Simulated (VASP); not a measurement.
# CeFeGeH (P4/nmm) in VASP: density of states with PBE

Aim: the density of states of CeFeGeH with PBE.

Everything below comes from runs of VASP 6.6.1. Logs are shortened: lines on timing, memory, paths and dates and some standing lists are left out, and cuts for length are marked.

### 1 The cell of the first run

It takes space group P4/nmm (No. 129, tetragonal). Conventional cell: a = 4.076 Å, b = 4.076 Å, c = 7.804 Å, α = 90.00°, β = 90.00°, γ = 90.00°. Ce (site symmetry 4mm) has 4 H at 2.44 Å and 4 Ge at 3.16 Å within 3.2 Å. H (site symmetry -4m2) has 4 Ce at 2.44 Å and 4 H at 2.88 Å within 3.2 Å. Within 3.2 Å of Ge (site symmetry 4mm) lie 4 Fe at 2.41 Å and 4 Ce at 3.16 Å. Within 3.2 Å of Fe (site symmetry -4m2) lie 4 Ge at 2.41 Å and 4 Fe at 2.88 Å.

### 2 Density of states, PBE, collinear spin, antiferromagnetic start

POSCAR

```
CeFeGeH
1.0
    4.0760061100      0.0000000000      0.0000000000
    0.0000000000      4.0760061100      0.0000000000
    0.0000000000      0.0000000000      7.8039379800
Ce H Ge Fe
2 2 2 2
Direct
    0.2500000000      0.2500000000      0.6709000000
    0.7500000000      0.7500000000      0.3291000000
    0.2500000000      0.7500000000      0.5000000000
    0.7500000000      0.2500000000      0.5000000000
    0.2500000000      0.2500000000      0.1643000000
    0.7500000000      0.7500000000      0.8357000000
    0.7500000000      0.2500000000      0.0000000000
    0.2500000000      0.7500000000      0.0000000000
```

INCAR.step1

```
SYSTEM = CeFeGeH
PREC     = Accurate       ! precision mode
ENCUT    = 520            ! plane-wave cutoff, eV
EDIFF    = 1E-7           ! SCF threshold, eV
ISMEAR   = -1             ! smearing method
SIGMA    = 0.1            ! smearing width, eV
LREAL    = .False.        ! projectors in reciprocal space
LASPH    = .True.         ! aspherical terms in the spheres
NELM     = 150            ! most SCF steps
ALGO     = Normal         ! electronic algorithm
ISIF     = 2              ! what is computed and relaxed
LWAVE    = .False.        ! write WAVECAR
LCHARG   = .True.         ! write CHGCAR
ISPIN    = 2              ! spin polarisation
MAGMOM   = -0.67 -0.67 0 0 -0.02 -0.02 0.71 0.71 ! initial moments
LMAXMIX  = 6              ! l up to which the mixer works
GGA      = PE             ! functional
NELECT   = 71.0         
NBANDS   = 49             ! bands
```

KPOINTS.step1

```
Automatic mesh
0
Gamma
  6 6 3
  0 0 0
```

INCAR.step2

```
SYSTEM = CeFeGeH
PREC     = Accurate       ! precision mode
ENCUT    = 520            ! plane-wave cutoff, eV
EDIFF    = 1E-7           ! SCF threshold, eV
ISMEAR   = -5             ! smearing method
SIGMA    = 0.1            ! smearing width, eV
LREAL    = .False.        ! projectors in reciprocal space
LASPH    = .True.         ! aspherical terms in the spheres
NELM     = 150            ! most SCF steps
ALGO     = Normal         ! electronic algorithm
ISIF     = 2              ! what is computed and relaxed
LWAVE    = .False.        ! write WAVECAR
LCHARG   = .False.        ! write CHGCAR
ISPIN    = 2              ! spin polarisation
MAGMOM   = -0.67 -0.67 0 0 -0.02 -0.02 0.71 0.71 ! initial moments
LORBIT   = 10             ! projections on sites
LMAXMIX  = 6              ! l up to which the mixer works
GGA      = PE             ! functional
NEDOS    = 2001           ! points of the DOS
ICHARG   = 11             ! starting density
NELECT   = 71.0
```

KPOINTS.step2

```
Automatic mesh
0
Gamma
  9 9 5
  0 0 0
```

Potentials or basis: VASP PAW PBE potentials, release 64 (Ce, H, Ge_d, Fe).

The run is started by

```sh
$ cat potpaw_PBE.64/Ce/POTCAR potpaw_PBE.64/H/POTCAR potpaw_PBE.64/Ge_d/POTCAR potpaw_PBE.64/Fe/POTCAR > POTCAR
$ cp INCAR.step1 INCAR
$ cp KPOINTS.step1 KPOINTS
$ mpirun -np 1 vasp_std > vasp.out
$ cp INCAR.step2 INCAR
$ cp KPOINTS.step2 KPOINTS
$ mpirun -np 1 vasp_std > vasp.out
```

OUTCAR:

```text
SYSTEM = CeFeGeH
   PREC = Accurate
   ENCUT = 520
   EDIFF = 1E-7
   ISMEAR = -5
   LREAL = .False.
   LASPH = .True.
   NELM = 150
   ISIF = 2
   ISPIN = 2
   LORBIT = 10
   GGA = PE
   ICHARG = 11
   NELECT = 71.0

 ion  position               nearest neighbor table
   1  0.250  0.250  0.671-
   2  0.750  0.750  0.329-
   3  0.250  0.750  0.500-
   4  0.750  0.250  0.500-
   5  0.250  0.250  0.164-   7 2.41   8 2.41   8 2.41   7 2.41
   6  0.750  0.750  0.836-   7 2.41   8 2.41   7 2.41   8 2.41
   7  0.750  0.250  0.000-   5 2.41   6 2.41   6 2.41   5 2.41   8 2.88   8 2.88   8 2.88   8 2.88

   8  0.250  0.750  0.000-   5 2.41   6 2.41   5 2.41   6 2.41   7 2.88   7 2.88   7 2.88   7 2.88

  LATTYP: Found a simple tetragonal cell.
 ALAT       =     4.0760061100
 C/A-ratio  =     1.9146040927

  Lattice vectors:

 A1 = (   4.0760061100,   0.0000000000,   0.0000000000)
 A2 = (   0.0000000000,   4.0760061100,   0.0000000000)
 A3 = (   0.0000000000,   0.0000000000,   7.8039379800)

Analysis of symmetry for initial positions (statically):
=====================================================================
 Subroutine PRICEL returns:
 Original cell was already a primitive cell.

 Routine SETGRP: Setting up the symmetry group for a
 simple tetragonal supercell.

 Subroutine GETGRP returns: Found 16 space group operations
 (whereof  4 operations were pure point group operations)
 out of a pool of 16 trial point group operations.

The static configuration has the point symmetry C_2h.
 The point group associated with its full space group is D_4h.

Analysis of symmetry for dynamics (positions and initial velocities):
=====================================================================
 Subroutine PRICEL returns:
 Original cell was already a primitive cell.

 Routine SETGRP: Setting up the symmetry group for a
 simple tetragonal supercell.

 Subroutine GETGRP returns: Found 16 space group operations
 (whereof  4 operations were pure point group operations)
 out of a pool of 16 trial point group operations.

The dynamic configuration has the point symmetry C_2h.
 The point group associated with its full space group is D_4h.

Analysis of structural, dynamic, and magnetic symmetry:
=====================================================================
 Subroutine PRICEL returns:
 Original cell was already a primitive cell.

 Routine SETGRP: Setting up the symmetry group for a
 simple tetragonal supercell.

 Subroutine GETGRP returns: Found 16 space group operations
 (whereof  4 operations were pure point group operations)
 out of a pool of 16 trial point group operations.

The overall configuration has the point symmetry C_2h.
 The point group associated with its full space group is D_4h.

 Subroutine INISYM returns: Found 16 space group operations
 (whereof  4 operations are pure point group operations),
 and found     1 'primitive' translations

----------------------------------------------------------------------------------------

                                     Primitive cell

  volume of cell :     129.6533

  direct lattice vectors                    reciprocal lattice vectors
     4.076006110  0.000000000  0.000000000     0.245338199  0.000000000  0.000000000
     0.000000000  4.076006110  0.000000000     0.000000000  0.245338199  0.000000000
     0.000000000  0.000000000  7.803937980     0.000000000  0.000000000  0.128140434

  length of vectors
     4.076006110  4.076006110  7.803937980     0.245338199  0.245338199  0.128140434

  position of ions in fractional coordinates (direct lattice)
     0.250000000  0.250000000  0.670900000
[... 54 lines left out ...]
  0.111111  0.111111  0.000000      4.000000
[... 16 lines left out ...]
  0.333333  0.111111  0.200000     16.000000
  0.444444  0.111111  0.200000     16.000000
 [... further k-points ...]
   k-points           NKPTS =     45   k-points in BZ     NKDIM =     45   number of bands    NBANDS=     42
   number of dos      NEDOS =   2001   number of ions     NIONS =      8
   total plane-waves  NPLWV =  54000
   dimension x,y,z NGX =    30 NGY =   30 NGZ =   60
   dimension x,y,z NGXF=    60 NGYF=   60 NGZF=  120
   ions per type =               2   2   2   2
   NGX,Y,Z   is equivalent  to a cutoff of  12.24, 12.24, 12.78 a.u.
   NGXF,Y,Z  is equivalent  to a cutoff of  24.47, 24.47, 25.56 a.u.
 SYSTEM =  CeFeGeH
   PREC   = accura    normal or accurate (medium, high low for compatibility)
   ISTART =      0    job   : 0-new  1-cont  2-samecut
   ICHARG =     11    charge: 1-file 2-atom 10-const
   ISPIN  =      2    spin polarized calculation?
   LNONCOLLINEAR =      F non collinear calculations
   LSORBIT =      F    spin-orbit coupling
   LASPH  =      T    aspherical Exc in radial PAW
   ENCUT  =  520.0 eV  38.22 Ry    6.18 a.u.   7.58  7.58 14.51*2*pi/ulx,y,z
   NELM   =    150;   NELMIN=  2; NELMDL=  0     # of ELM steps
   EDIFF  = 0.1E-06   stopping-criterion for ELM
   LREAL  =      F    real-space projection
   EDIFFG = 0.1E-05   stopping-criterion for IOM
   NSW    =      0    number of steps for IOM
   IBRION =     -1    ionic relax: 0-MD 1-quasi-New 2-CG
   NFREE  =      0    steps in history (QN), initial steepest desc. (CG)
   ISIF   =      2    stress and relaxation
   ISYM   =      2    0-nonsym 1-usesym 2-fastsym
   POTIM  = 0.5000    time-step for ionic-motion
   TEBEG  =    0.0;   TEEND  =   0.0 temperature during run
   PSTRESS=    0.0 pullay stress
   NELECT =      71.0000    total number of electrons
   NUPDOWN=      -1.0000    fix difference up-down
   EMIN   =  10.00;   EMAX   =-10.00  energy-range for DOS
   EFERMI =   0.00;   METHOD = LEGACY
   ISMEAR =    -5;   SIGMA  =   0.10  broadening in eV -4-tet -1-fermi 0-gaus
   EFERMI_NEDOS =   21; number of points for ismear=-14 and -15
   IALGO  =     38    algorithm
   IMIX   =      4    mixing-type and parameters
     AMIX     =   0.40;   BMIX     =  1.00
     AMIX_MAG =   1.60;   BMIX_MAG =  1.00
  volume/ion in A,a.u.               =      16.21       109.37
  Fermi-wavevector in a.u.,A,eV,Ry     =   1.339368  2.531038 24.407567  1.793906
  Thomas-Fermi vector in A             =   2.467765
   LORBIT       =     10    0 simple, 1 ext, 2 COOP (PROOUT), +10 PAW based schemes
   GGA     = PE    functional components
   LHFCALC =     F    Hartree Fock is set to
   AEXX    =    0.0000 exact exchange contribution
   IVDW    =     0    specifies the selected vdW correction
   LEPSILON=     F    determine dielectric tensor
   LRPA    =     F    only Hartree local field effects (RPA)
 spin polarized calculation
 Fermi weights with tetrahedron method with Bloechl corrections
  energy-cutoff  :      520.00
  volume of cell :      129.65
 maximum number of plane-waves:      3515

 number of electron      70.9999954 magnetization      -0.2334313

 Free energy of the ion-electron system (eV)
  ---------------------------------------------------
  ext. energy  EPLUGINS =         0.00000000
  ---------------------------------------------------
  free energy    TOTEN  =       -41.52326693 eV

  energy without entropy =      -41.52326693  energy(sigma->0) =      -41.52326693

 E-fermi :   6.7156     XC(G=0): -11.2283

 val. band max:        6.7879575385   @ k =   0.4444   0.0000   0.0000
 cond. band min:       6.6630397294   @ k =   0.1111   0.0000   0.0000
 fundamental gap:     -0.1249178090
 Fermi energy:         6.7155960194

 spin component 1

 k-point     1 :       0.0000    0.0000    0.0000
  band No.  band energies     occupation
      1     -27.8208      1.00000
      2     -27.7540      1.00000
      3     -17.3352      1.00000
      4     -17.3352      1.00000
      5     -17.3307      1.00000
      6     -17.3307      1.00000
[... 1069 lines left out ...]
     41       7.3361      0.00000
     42       7.3640      0.00000

 [... further k-points ...]

 spin component 2

 k-point     1 :       0.0000    0.0000    0.0000
  band No.  band energies     occupation
      1     -28.1391      1.00000
      2     -28.0742      1.00000
      3     -17.3378      1.00000
      4     -17.3378      1.00000
      5     -17.3333      1.00000
      6     -17.3333      1.00000
[... 1069 lines left out ...]
     41       7.0659      0.00000
     42       7.1008      0.00000

 [... further k-points ...]

------------------------ aborting loop because EDIFF is reached ----------------------------------------

  FORCE on cell =-STRESS in cart. coord.  units (eV):
  Direction    XX          YY          ZZ          XY          YZ          ZX
  --------------------------------------------------------------------------------------
  -------------------------------------------------------------------------------------
  Total        0.6415267      0.6415267      0.0652082      0.0000000     -0.0000000      0.0000000
  in kB        7.9276028      7.9276028      0.8058034      0.0000000     -0.0000000      0.0000000
  external PRESSURE =       5.5536697 kB  Pullay stress =       0.0000000 kB

 VOLUME and BASIS-vectors are now :
 -----------------------------------------------------------------------------
  energy-cutoff  :      520.00
  volume of cell :      129.65
      direct lattice vectors                 reciprocal lattice vectors
     4.076006110  0.000000000  0.000000000     0.245338199  0.000000000  0.000000000
     0.000000000  4.076006110  0.000000000     0.000000000  0.245338199  0.000000000
     0.000000000  0.000000000  7.803937980     0.000000000  0.000000000  0.128140434

 POSITION                                       TOTAL-FORCE (eV/Angst)
 -----------------------------------------------------------------------------------
      1.01900      1.01900      5.23566        -0.000000     -0.000000      1.069925
      3.05700      3.05700      2.56828        -0.000000      0.000000     -1.069925
      1.01900      3.05700      3.90197        -0.000000      0.000000      0.000000
      3.05700      1.01900      3.90197        -0.000000      0.000000      0.000000
      1.01900      1.01900      1.28219        -0.000000     -0.000000     -0.220076
      3.05700      3.05700      6.52175         0.000000      0.000000      0.220076
      3.05700      1.01900      0.00000         0.000000     -0.000000      0.000000
      1.01900      3.05700      0.00000        -0.000000     -0.000000      0.000000
 -----------------------------------------------------------------------------------
    total drift:                                0.000000      0.000000     -0.000000

  FREE ENERGIE OF THE ION-ELECTRON SYSTEM (eV)
  ---------------------------------------------------
  free  energy   TOTEN  =       -41.5232669261 eV

  energy  without entropy=      -41.5232669261  energy(sigma->0) =      -41.52326693

 total charge

# of ion       s       p       d       f       tot
--------------------------------------------------
    1        2.036   5.723   0.862   0.909   9.529
    2        2.036   5.723   0.862   0.909   9.529
    3        0.538   0.006   0.000   0.000   0.544
    4        0.538   0.006   0.000   0.000   0.544
    5        1.132   1.343  10.062   0.000  12.537
    6        1.132   1.343  10.062   0.000  12.537
    7        0.405   0.479   6.520   0.000   7.405
    8        0.405   0.479   6.520   0.000   7.405
--------------------------------------------------
tot          8.222  15.101  34.889   1.817  60.029

 magnetization (x)

# of ion       s       p       d       f       tot
--------------------------------------------------
    1        0.000   0.002  -0.041  -0.476  -0.515
    2        0.000   0.002  -0.041  -0.476  -0.515
    3        0.004  -0.000   0.000   0.000   0.004
    4        0.004  -0.000   0.000   0.000   0.004
    5       -0.000  -0.023  -0.002   0.000  -0.025
    6       -0.000  -0.023  -0.002   0.000  -0.025
    7        0.004  -0.000   0.559   0.000   0.563
    8        0.004  -0.000   0.559   0.000   0.563
--------------------------------------------------
tot          0.017  -0.043   1.034  -0.952   0.056
```

Wall time 14 min (1 thread of Intel Xeon 6975P-C (Granite Rapids), shared host); peak memory 0.55 GiB.

Results:

```yaml
Net_moment: -0.23 μB per cell
Site_moments: Ce -0.52; H +0.00; Ge -0.03; Fe +0.56 μB
Valence_electrons_inside_the_program's_atomic_spheres: Ce 9.53; H 0.54; Ge 12.54; Fe 7.41
```

Caveat: the cell carries a net charge on a neutralising background, which shifts energy and pressure; the cell is charged against a uniform background, so pressure and absolute levels hang on convention; the magnetic or orbital state may not be the lowest; spin-orbit coupling is left out, which moves the levels of the heavy elements; without U or exact exchange the f levels are misplaced, which can close gaps and shift moments and volumes; tetrahedron occupations give inexact forces and stress in metals. The state reached can hang on the start; a lower one may exist.
